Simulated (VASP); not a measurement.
A run of VASP 6.6.1:

File POSCAR:

```
SiC
1.0
    1.5389000000     -2.6675000000      0.0000000000
    1.5389000000      2.6675000000      0.0000000000
    0.0000000000      0.0000000000     15.1219000000
Si C
6 6
Direct
    0.1673000000      0.8327000000      0.8580000000
    0.8327000000      0.1673000000      0.3580000000
    0.5007000000      0.4993000000      0.5241000000
    0.4993000000      0.5007000000      0.0241000000
    0.8357000000      0.1643000000      0.6912400000
    0.1643000000      0.8357000000      0.1912400000
    0.4960000000      0.5040000000      0.6503000000
    0.5040000000      0.4960000000      0.1503000000
    0.1600000000      0.8400000000      0.9817000000
    0.8400000000      0.1600000000      0.4817000000
    0.8290000000      0.1710000000      0.8168000000
    0.1710000000      0.8290000000      0.3168000000
```

The input INCAR.step1:

```
ALGO = Normal
EDIFF = 1E-4
ENCUT = 520
GGA = PE
ISMEAR = 0
LASPH = T
LCHARG = F
LREAL = F
LWAVE = T
NBANDS = 36
NELM = 80
PREC = Accurate
SIGMA = 0.01
```

The input INCAR.step2:

```
ALGO = Normal
EDIFF = 1E-6
ENCUT = 520
ISIF = 2
ISMEAR = 0
ISTART = 1
LASPH = T
LCHARG = T
LELF = T
LMIXTAU = T
LREAL = F
LVHAR = T
LWAVE = F
METAGGA = R2SCAN
NBANDS = 36
NELM = 80
PREC = Accurate
SIGMA = 0.01
```

Contents of KPOINTS:

```
k-points
0
Gamma
  8 8 2
```

Potentials or basis: VASP PAW PBE potentials, release 64 (Si, C).

Command:

```bash
$ cat potpaw_PBE.64/Si/POTCAR potpaw_PBE.64/C/POTCAR > POTCAR
$ cp INCAR.step1 INCAR
$ mpirun -np 1 vasp_std > vasp.out
$ cp INCAR.step2 INCAR
$ mpirun -np 1 vasp_std > vasp.out
```

Hardware: 1 thread of Intel(R) Xeon(R) 6975P-C (Granite Rapids), with other jobs on the host.

Question: How long does it take, and how much memory?

Answer: Run time: 4.5 min on 1 thread of Intel(R) Xeon(R) 6975P-C (Granite Rapids), with other jobs on the host, peak memory 0.32 GiB. Counts: k points 42.
